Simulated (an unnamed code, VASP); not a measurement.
# One calculation of MoS2, two programs

File INCAR:

```
SYSTEM = MoS2
PREC = Accurate
ENCUT = 520
EDIFF = 1E-6
ISMEAR = 1
SIGMA = 0.127
LREAL = .False.
LASPH = .True.
NELM = 100
ALGO = Normal
ISIF = 2
LWAVE = .False.
LCHARG = .True.
GGA = PS
LELF = .True.
LVHAR = .True.
NBANDS = 35
```

Contents of KPOINTS:

```
Automatic mesh
0
Gamma
  12 12 4
  0 0 0
```

The input POSCAR:

```
MoS2
1.0
    3.0399594101      0.0000000000      0.0000000000
   -1.5199797051      2.6326820756      0.0000000000
    0.0000000000      0.0000000000     14.0695401418
Mo S
2 4
Direct
    0.3333333333      0.6666666667      0.2500000000
    0.6666666667      0.3333333333      0.7500000000
    0.3333333333      0.6666666667      0.6259932117
    0.6666666667      0.3333333333      0.1259932117
    0.3333333333      0.6666666667      0.8740067883
    0.6666666667      0.3333333333      0.3740067883
```

Input for the unnamed code:

```yaml
crystal:
  lattice:
    - [3.0399594101, 0.0, 0.0]
    - [-1.5199797051, 2.6326820756, 0.0]
    - [0.0, 0.0, 14.0695401418]
  atoms:
    - { symbol: Mo, position: [0.3333333333, 0.6666666667, 0.25] }
    - { symbol: Mo, position: [0.6666666667, 0.3333333333, 0.75] }
    - { symbol: S, position: [0.3333333333, 0.6666666667, 0.6259932117] }
    - { symbol: S, position: [0.6666666667, 0.3333333333, 0.1259932117] }
    - { symbol: S, position: [0.3333333333, 0.6666666667, 0.8740067883] }
    - { symbol: S, position: [0.6666666667, 0.3333333333, 0.3740067883] }
basis:
  ecutwfc: 420
kpoints:
  mp_grid: { grid: [12, 12, 4] }
hamiltonian:
  xc: pbesol
scf:
  occupations: { method: cold, width: 0.2 }
output:
  forces: true
  stress: true
  eigenvalues: true
```

Alike in both runs: task single point; functional PBEsol; k mesh 12 × 12 × 4; no spin polarisation.

|  | VASP | unnamed code |
| --- | --- | --- |
| version | VASP 6.6.1 | unnamed code |
| potentials or method | VASP PAW PBE potentials, release 64 (Mo_sv, S) | scalar-relativistic, plane waves, PAW |
| plane-wave cutoff (eV) | 520 | 420 |
| occupations | methfessel-paxton of order 1, width 0.127 eV | cold, width 0.2 eV |
| valence electrons in the cell | 52 | 52 |

The unnamed code gave:

| Item | Value |
| --- | --- |
| gap on the k mesh at the Fermi level (eV) | 0.88 |
| least direct gap on the mesh (eV) | 1.51 |
| pressure (GPa) | -7.2 |
| traceless stress, the component that is largest in VASP (GPa) | -17.09 |
| rms of the force components (eV/Å) | 1.123 |

**Question.** Which values does VASP return?

**Answer.** gap on the k mesh at the Fermi level (eV): 0.88; least direct gap on the mesh (eV): 1.51; pressure (GPa): -7.2; traceless stress, the component that is largest in VASP (GPa): -17.13; rms of the force components (eV/Å): 1.122.

VASP's potentials were made for PBE, not for PBEsol. Atom by atom the forces differ by 0.001 eV/Å (rms over components).

How long it took:

- unnamed code: 5.3 s of wall time on 2 threads of an AMD EPYC 7R43 (Zen 3), started by `dft run input.yaml --threads 2 --pin off --max-ram 4096MiB --backend cpu --events-out ev --progress --plain --runs-dir out`.

Each time is that of a single run on a host shared with other jobs, which can slow it. A run may also have computed things that aren't shown. The unnamed code was a development build. These times show the scale of the cost.
